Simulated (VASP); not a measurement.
# CoSi2 (Fm-3m) in VASP: notebook

Runs on CoSi2. Level: PBE. Tasks: relaxation of cell and atoms, single point.

All numbers are computed with VASP 6.6.1; they aren't measurements. Logs are shortened: lines on timing, memory, paths and dates and some standing lists are left out, and cuts for length are marked.

## 1. The cell of the first run

It takes space group Fm-3m (No. 225, cubic). Conventional cell: a = 5.356 Å, b = 5.356 Å, c = 5.356 Å, α = 90.00°, β = 90.00°, γ = 90.00°. Within 3.1 Å of Co (site symmetry m-3m) lie 8 Si at 2.32 Å. Si (site symmetry -43m) has 4 Co at 2.32 Å and 6 Si at 2.68 Å within 3.1 Å.

## 2. Relaxation of cell and atoms, PBE

Contents of INCAR:

```
  ALGO = Normal
  EDIFF = 1E-6
  EDIFFG = -0.01
  ENCUT = 600
  GGA = PE
  IBRION = 2
  ISIF = 3
  ISMEAR = 0
  LASPH = True
  LCHARG = False
  LREAL = False
  LWAVE = False
  NELM = 80
  NSW = 100
  PREC = Accurate
  SIGMA = 0.1
```

Contents of KPOINTS:

```
k-points
0
Gamma
  14 14 14
```

Contents of POSCAR:

```
CoSi2
1.0
    0.0000000000      2.6780000000      2.6780000000
    2.6780000000      0.0000000000      2.6780000000
    2.6780000000      2.6780000000      0.0000000000
Co Si
1 2
Direct
    0.0000000000      0.0000000000      0.0000000000
    0.2500000000      0.2500000000      0.2500000000
    0.7500000000      0.7500000000      0.7500000000
```

Potentials or basis: VASP PAW PBE potentials, release 64 (Co, Si).

On the command line:

```sh
> cat potpaw_PBE.64/Co/POTCAR potpaw_PBE.64/Si/POTCAR > POTCAR
> mpirun -np 1 vasp_std > vasp.out
```

OUTCAR:

```text
EDIFF = 1E-6
   EDIFFG = -0.01
   ENCUT = 600
   GGA = PE
   IBRION = 2
   ISIF = 3
   ISMEAR = 0
   LASPH = True
   LREAL = False
   NELM = 80
   NSW = 100
   PREC = Accurate

 ion  position               nearest neighbor table
   1  0.000  0.000  0.000-   3 2.32   2 2.32   3 2.32   2 2.32   3 2.32   3 2.32   2 2.32   2 2.32

   2  0.250  0.250  0.250-   1 2.32   1 2.32   1 2.32   1 2.32   3 2.68   3 2.68   3 2.68   3 2.68
                             3 2.68   3 2.68
   3  0.750  0.750  0.750-   1 2.32   1 2.32   1 2.32   1 2.32   2 2.68   2 2.68   2 2.68   2 2.68
                             2 2.68   2 2.68

  LATTYP: Found a face centered cubic cell.
 ALAT       =     5.3560000000

  Lattice vectors:

 A1 = (   0.0000000000,   2.6780000000,   2.6780000000)
 A2 = (   2.6780000000,   0.0000000000,   2.6780000000)
 A3 = (   2.6780000000,   2.6780000000,   0.0000000000)

Analysis of symmetry for initial positions (statically):
=====================================================================
 Subroutine PRICEL returns:
 Original cell was already a primitive cell.

 Routine SETGRP: Setting up the symmetry group for a
 face centered cubic supercell.

 Subroutine GETGRP returns: Found 48 space group operations
 (whereof 48 operations were pure point group operations)
 out of a pool of 48 trial point group operations.

The static configuration has the point symmetry O_h .

Analysis of symmetry for dynamics (positions and initial velocities):
=====================================================================
 Subroutine PRICEL returns:
 Original cell was already a primitive cell.

 Routine SETGRP: Setting up the symmetry group for a
 face centered cubic supercell.

 Subroutine GETGRP returns: Found 48 space group operations
 (whereof 48 operations were pure point group operations)
 out of a pool of 48 trial point group operations.

The dynamic configuration has the point symmetry O_h .

 Subroutine INISYM returns: Found 48 space group operations
 (whereof 48 operations are pure point group operations),
 and found     1 'primitive' translations

----------------------------------------------------------------------------------------

                                     Primitive cell

  volume of cell :      38.4115

  direct lattice vectors                    reciprocal lattice vectors
     0.000000000  2.678000000  2.678000000    -0.186706497  0.186706497  0.186706497
     2.678000000  0.000000000  2.678000000     0.186706497 -0.186706497  0.186706497
     2.678000000  2.678000000  0.000000000     0.186706497  0.186706497 -0.186706497

  length of vectors
[... 109 lines left out ...]
   GGA     = PE    functional components
   LHFCALC =     F    Hartree Fock is set to
   AEXX    =    0.0000 exact exchange contribution
   IVDW    =     0    specifies the selected vdW correction
   LEPSILON=     F    determine dielectric tensor
   LRPA    =     F    only Hartree local field effects (RPA)
 conjugate gradient relaxation of ions
 non-spin polarized calculation
 Gauss-broadening in eV      SIGMA  =   0.10
  energy-cutoff  :      600.00
  volume of cell :       38.41
 maximum number of plane-waves:      1307
   NGX = 15   NGY = 15   NGZ = 15

--------------------------------------- Ionic step        1  -------------------------------------------

 number of electron      17.0000005 magnetization

 Free energy of the ion-electron system (eV)
  ---------------------------------------------------
  ext. energy  EPLUGINS =         0.00000000
  ---------------------------------------------------
  free energy    TOTEN  =       -19.29730905 eV

  energy without entropy =      -19.29215211  energy(sigma->0) =      -19.29473058

------------------------ aborting loop because EDIFF is reached ----------------------------------------

  FORCE on cell =-STRESS in cart. coord.  units (eV):
  Direction    XX          YY          ZZ          XY          YZ          ZX
  --------------------------------------------------------------------------------------
  -------------------------------------------------------------------------------------
  Total        0.0590468      0.0590468      0.0590468     -0.0000000     -0.0000000      0.0000000
  in kB        2.4628900      2.4628900      2.4628900     -0.0000000     -0.0000000      0.0000000
  external PRESSURE =       2.4628900 kB  Pullay stress =       0.0000000 kB
[... 61 lines left out ...]
--------------------------------------- Ionic step        3  -------------------------------------------

 number of electron      17.0000005 magnetization

 Free energy of the ion-electron system (eV)
  ---------------------------------------------------
  ext. energy  EPLUGINS =         0.00000000
  ---------------------------------------------------
  free energy    TOTEN  =       -19.29733988 eV

  energy without entropy =      -19.29217845  energy(sigma->0) =      -19.29475917

 E-fermi :  10.0889     XC(G=0): -11.7408

 val. band max:       10.0860845179   @ k =   0.4286   0.2143   0.0714
 cond. band min:      10.1064235855   @ k =   0.3571   0.0714   0.0000
 fundamental gap:      0.0203390676
 Fermi energy:        10.0888928764

 k-point     1 :       0.0000    0.0000    0.0000
  band No.  band energies     occupation
      1      -3.0383      2.00000
      2       6.0051      2.00000
      3       6.0051      2.00000
      4       6.0051      2.00000
      5       8.1740      2.00000
      6       8.1740      2.00000
      7      10.8227      0.00000
      8      13.4804      0.00000
      9      13.4804      0.00000
     10      13.4804      0.00000
     11      13.5268      0.00000
     12      13.5268      0.00000
[... 331 lines left out ...]
 k-point    24 :       0.2857    0.1429    0.0000
  band No.  band energies     occupation
      1      -1.9186      2.00000
      2       4.2298      2.00000
      3       6.1412      2.00000
      4       6.2167      2.00000
      5       7.3495      2.00000
      6       8.3505      2.00000
      7       9.1882      2.00000
      8      10.1896      0.15443
      9      10.8086      0.00000
     10      11.9931      0.00000
     11      14.2468      0.00000
     12      14.9185      0.00000

 [... further k-points ...]

------------------------ aborting loop because EDIFF is reached ----------------------------------------

  FORCE on cell =-STRESS in cart. coord.  units (eV):
  Direction    XX          YY          ZZ          XY          YZ          ZX
  --------------------------------------------------------------------------------------
  -------------------------------------------------------------------------------------
  Total        0.0048235      0.0048235      0.0048235      0.0000000      0.0000000      0.0000000
  in kB        0.2009594      0.2009594      0.2009594      0.0000000      0.0000000      0.0000000
  external PRESSURE =       0.2009594 kB  Pullay stress =       0.0000000 kB
[... 18 lines left out ...]
  FREE ENERGIE OF THE ION-ELECTRON SYSTEM (eV)
  ---------------------------------------------------
  free  energy   TOTEN  =       -19.2973398847 eV

  energy  without entropy=      -19.2921784546  energy(sigma->0) =      -19.29475917

 reached required accuracy - stopping structural energy minimisation
```

OSZICAR:

```text
N       E                     dE             d eps       ncg     rms          rms(c)
DAV:   1     0.765308580935E+02    0.76531E+02   -0.78272E+03  2496   0.152E+03
DAV:   2    -0.158831262643E+02   -0.92414E+02   -0.86668E+02  2524   0.272E+02
DAV:   3    -0.205992602896E+02   -0.47161E+01   -0.45204E+01  3248   0.704E+01
DAV:   4    -0.207120769736E+02   -0.11282E+00   -0.11255E+00  3016   0.102E+01
[... 20 lines left out ...]
DAV:   2    -0.192997692824E+02   -0.18469E-02   -0.18580E-02  3304   0.300E+00    0.403E-01
DAV:   3    -0.192973496998E+02    0.24196E-02   -0.96113E-03  3300   0.220E+00    0.397E-02
DAV:   4    -0.192973424722E+02    0.72276E-05   -0.16671E-04  2580   0.112E-01    0.152E-02
DAV:   5    -0.192973399668E+02    0.25054E-05   -0.84597E-06  3492   0.569E-02    0.508E-03
DAV:   6    -0.192973398847E+02    0.82085E-07   -0.55276E-07  1380   0.104E-02
   3 F= -.19297340E+02 E0= -.19294759E+02  d E =-.308301E-04
```

Wall time 68 s (1 thread of Intel Xeon Platinum 8488C (Sapphire Rapids), shared host); peak memory 0.21 GiB.

What came out:

| Quantity | Value |
| --- | --- |
| Free energy | -19.2973 eV |
| Relaxed volume | 12.82 Å³/atom |
| Relaxed cell | a = 3.789 Å, b = 3.789 Å, c = 3.789 Å, α = 60.00°, β = 60.00°, γ = 60.00° |
| Space group after relaxing (to 0.1 Å) | Fm-3m (No. 225) |
| Energy gained by relaxing | 0.0 meV/atom |
| Ionic steps | 3 |
| Pressure after relaxing | 0.0 GPa |
| Band gap on the k mesh | zero (an odd number of electrons rules out a gap without spin polarisation) |

Final structure:
```
CELL_PARAMETERS angstrom
0.00000 2.67903 2.67903
2.67903 0.00000 2.67903
2.67903 2.67903 0.00000
ATOMIC_POSITIONS crystal
Co 0.00000 0.00000 0.00000
Si 0.25000 0.25000 0.25000
Si 0.75000 0.75000 0.75000
```

Caveat: the run has no spin polarisation.

## 3. Single point, PBE (11.29 Å³/atom)

This run uses another cell than the first one, of 11.29 Å³/atom.

Contents of INCAR:

```
SYSTEM = CoSi2
PREC = Accurate
ENCUT = 520
EDIFF = 1E-6
ISMEAR = 0
SIGMA = 0.1
LREAL = .FALSE.
LASPH = .TRUE.
NELM = 60
ALGO = Normal
ISIF = 2
LWAVE = .FALSE.
LCHARG = .FALSE.
GGA = PE
NBANDS = 16
```

Contents of KPOINTS:

```
Automatic mesh
0
G
  14 14 14
  0 0 0
```

Contents of POSCAR:

```
CoSi2
1.0
    0.0000000000      2.5681262342      2.5681262342
    2.5681262342      0.0000000000      2.5681262342
    2.5681262342      2.5681262342      0.0000000000
Co Si
1 2
Direct
    0.0000000000      0.0000000000      0.0000000000
    0.2500000000      0.2500000000      0.2500000000
    0.7500000000      0.7500000000      0.7500000000
```

Potentials or basis: VASP PAW PBE potentials, release 64 (Co, Si).

On the command line:

```sh
> cat potpaw_PBE.64/Co/POTCAR potpaw_PBE.64/Si/POTCAR > POTCAR
> mpirun -np 1 vasp_std > vasp.out
```

It took 31 s on 1 thread of Intel Xeon Platinum 8559C (Emerald Rapids), shared host; peak memory 0.19 GiB.

The run converged. Its results:

| Property | Result |
| --- | --- |
| Free energy | -18.9107 eV |
| Pressure | 30.3 GPa |
| Band gap on the k mesh | zero (an odd number of electrons rules out a gap without spin polarisation) |

Levels at points of the mesh, in eV from the Fermi level:
| k point | band 6 | band 7 | band 8 | band 9 | band 10 | band 11 | band 12 | band 13 |
| --- | --- | --- | --- | --- | --- | --- | --- | --- |
| (0.00, 0.00, 0.00) | -2.38 | 2.07 | 3.44 | 3.44 | 3.44 | 3.92 | 3.92 | 3.92 |
| (0.50, 0.00, 0.00) | -2.02 | -2.02 | -0.55 | -0.55 | 3.09 | 3.79 | 3.79 | 5.49 |
| (0.50, 0.50, 0.00) | -2.35 | -2.35 | -2.31 | -1.66 | 2.12 | 2.97 | 8.66 | 10.91 |

Caveat: the cell stands under pressure; the run has no spin polarisation. Spin polarisation is off, so any magnetic state and its effect on volume and gap are missing.

## 4. Single point, PBE (11.68 Å³/atom)

This run uses another cell than the first one, of 11.68 Å³/atom.

Changes to INCAR since step 3:

```diff
@@ -12,4 +12,6 @@
 LWAVE = .FALSE.
-LCHARG = .FALSE.
+LCHARG = .TRUE.
 GGA = PE
+LELF = .TRUE.
+LVHAR = .TRUE.
 NBANDS = 16
```

Contents of KPOINTS:

```
regular mesh
0
G
  14 14 14
  0 0 0
```

Contents of POSCAR:

```
CoSi2
1.0
    0.0000000000      2.5969840005      2.5969840005
    2.5969840005      0.0000000000      2.5969840005
    2.5969840005      2.5969840005      0.0000000000
Co Si
1 2
Direct
    0.0000000000      0.0000000000      0.0000000000
    0.2500000000      0.2500000000      0.2500000000
    0.7500000000      0.7500000000      0.7500000000
```

On the command line:

```sh
> cat potpaw_PBE.64/Co/POTCAR potpaw_PBE.64/Si/POTCAR > POTCAR
> mpirun -np 1 vasp_std > vasp.out
```

Wall time 30 s (1 thread of Intel Xeon Platinum 8559C (Emerald Rapids), shared host); peak memory 0.19 GiB.

It converged, with:

```yaml
Free_energy: -19.0936 eV
Pressure: 20.7 GPa
Band_gap_on_the_k_mesh: zero (an odd number of electrons rules out a gap without spin polarisation)
```

Levels at points of the mesh, in eV from the Fermi level:
```
           k point  band 7  band 8  band 9  band 10  band 11  band 12
(0.00, 0.00, 0.00)    1.70    3.45    3.45     3.45     3.78     3.78
(0.50, 0.00, 0.00)   -1.91   -0.53   -0.53     2.98     3.68     3.68
(0.50, 0.50, 0.00)   -2.24   -2.21   -1.57     1.96     2.96     8.63
```

Caveat: the cell stands under pressure; the run has no spin polarisation. Spin polarisation is off, so any magnetic state and its effect on volume and gap are missing.

(Continued in part 2 of 2.)
